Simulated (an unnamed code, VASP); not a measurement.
Two plane-wave programs on HfO2

File POSCAR:

```
HfO2
1.0
    3.0959370320      0.0000000000      0.0000000000
   -1.5479685160      2.6811601182      0.0000000000
    0.0000000000      0.0000000000     29.6840926408
Hf O
1 2
Direct
    0.3333333333      0.6666666667      0.3031926934
    0.6666666667      0.3333333333      0.3420375765
    0.6666666667      0.3333333333      0.2643478104
```

Contents of INCAR.step1:

```
PREC = Accurate
ENCUT = 520
EDIFF = 1E-5
ISMEAR = 0
SIGMA = 0.01
LREAL = F
LASPH = T
NELM = 80
ALGO = Normal
ISIF = 2
LWAVE = T
LCHARG = F
LDIPOL = T
IDIPOL = 3
DIPOL = 0.5 0.5 0.303
GGA = PE
NBANDS = 18
```

Contents of INCAR.step2:

```
PREC = Accurate
ENCUT = 520
EDIFF = 1E-7
ISMEAR = 0
SIGMA = 0.01
LREAL = F
LASPH = T
NELM = 80
ALGO = Normal
ISIF = 2
LWAVE = F
LCHARG = F
LDIPOL = T
IDIPOL = 3
DIPOL = 0.5 0.5 0.303
GGA = PE
LHFCALC = T
HFSCREEN = 0.2079
PRECFOCK = Normal
ISTART = 1
NBANDS = 18
```

Contents of KPOINTS:

```
Automatic mesh
0
Gamma
  6 6 1
```

Input for the unnamed code:

```yaml
crystal:
  lattice:
    - [3.095937032, 0.0, 0.0]
    - [-1.547968516, 2.6811601182, 0.0]
    - [0.0, 0.0, 29.6840926408]
  atoms:
    - { symbol: Hf, position: [0.3333333333, 0.6666666667, 0.3031926934] }
    - { symbol: O, position: [0.6666666667, 0.3333333333, 0.3420375765] }
    - { symbol: O, position: [0.6666666667, 0.3333333333, 0.2643478104] }
  periodic: [true, true, false]
kpoints:
  mp_grid: { grid: [6, 6, 1] }
  band_path:
    path:
      - [0.0, 0.0, 0.0]
      - [0.5, 0.0, 0.0]
      - [0.3333333333, 0.3333333333, 0.0]
      - [0.15625, 0.15625, 0.0]
      - [0.255208, 0.255208, 0.0]
      - [0.2333333333, 0.2333333333, 0.0]
    npoints: 1
hamiltonian:
  xc: hse06
scf:
  occupations: { method: fixed }
  n_extra_bands: 4
output:
  forces: true
  stress: true
  eigenvalues: true
```

Alike in both runs: task single point; functional HSE06; k mesh 6 × 6 × 1; no spin polarisation.

|  | VASP | unnamed code |
| --- | --- | --- |
| version | VASP 6.6.1 | unnamed code |
| potentials or method | VASP PAW PBE potentials, release 64 (Hf_pv, O) | plane waves, PAW |
| plane-wave cutoff (eV) | 520 | 420 |
| occupations | gaussian, width 0.01 eV | fixed |
| valence electrons in the cell | 22 | 38 |

The unnamed code gave:

```
gap on the k mesh at the Fermi level (eV) : 3.61
rms of the force components (eV/Å)        : 0.095
```

Problem. What did VASP give for the same quantities?

Solution. gap on the k mesh at the Fermi level (eV): 3.54; rms of the force components (eV/Å): 0.194.

Atom by atom the forces differ by 0.099 eV/Å (rms over components). VASP's potentials hold 22 valence electrons a cell and the unnamed code's 38, so a difference there can come from the potentials and not from the codes. The unnamed code's warnings: stress exchange threshold loose, stress scf threshold loose.

Spin-orbit coupling is off throughout.

How long it took:

- unnamed code: 33 s of wall time on 1 NVIDIA H100 GPU, with 2 threads of an AMD EPYC 7R13 (Zen 3).

Each run was timed once on a host shared with other jobs, which can slow it. A run may also have computed things that aren't shown. The unnamed code was a development build.
